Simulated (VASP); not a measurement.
Here is a VASP 6.6.1 calculation.

The input INCAR:

```
PREC     = Accurate       # precision mode
ENCUT    = 600            # plane-wave cutoff, eV
EDIFF    = 1E-6           # SCF threshold, eV
ISMEAR   = 0              # smearing method
SIGMA    = 0.6            # smearing width, eV
LREAL    = F              # projectors in reciprocal space
LASPH    = T              # aspherical terms in the spheres
NELM     = 120            # most SCF steps
ALGO     = Normal         # electronic algorithm
ISIF     = 2              # what is computed and relaxed
LWAVE    = F              # write WAVECAR
LCHARG   = F              # write CHGCAR
NBANDS   = 11             # bands
GGA_COMPAT= F
```

KPOINTS

```
regular mesh
0
Gamma
  16 16 16
```

File POSCAR:

```
Ni
1.0
    0.0000000000      1.7104399105      1.7104399105
    1.7104399105      0.0000000000      1.7104399105
    1.7104399105      1.7104399105      0.0000000000
Ni
1
Direct
    0.0000000000      0.0000000000      0.0000000000
```

Potentials or basis: VASP PAW LDA potentials, release 64 (Ni).

The run is started by

```sh
$ cat potpaw_LDA.64/Ni/POTCAR > POTCAR
$ mpirun -np 1 vasp_std > vasp.out
```

**Question.** Estimate the band gap on the k mesh.

**Answer.** Zero (bands 5 and 6 overlap by 1.09 eV).

**Question.** Predict the pressure.

**Answer.** 1.5 GPa.

Caveat: so wide a smearing shifts energies and pressures; the run has no spin polarisation. Spin polarisation is off, so any magnetic state and its effect on volume and gap are missing.

Timing: the LDA single point behind this needed 20 s on one MPI rank of Intel Xeon (Emerald Rapids). The host was shared with other jobs, which can slow a run.
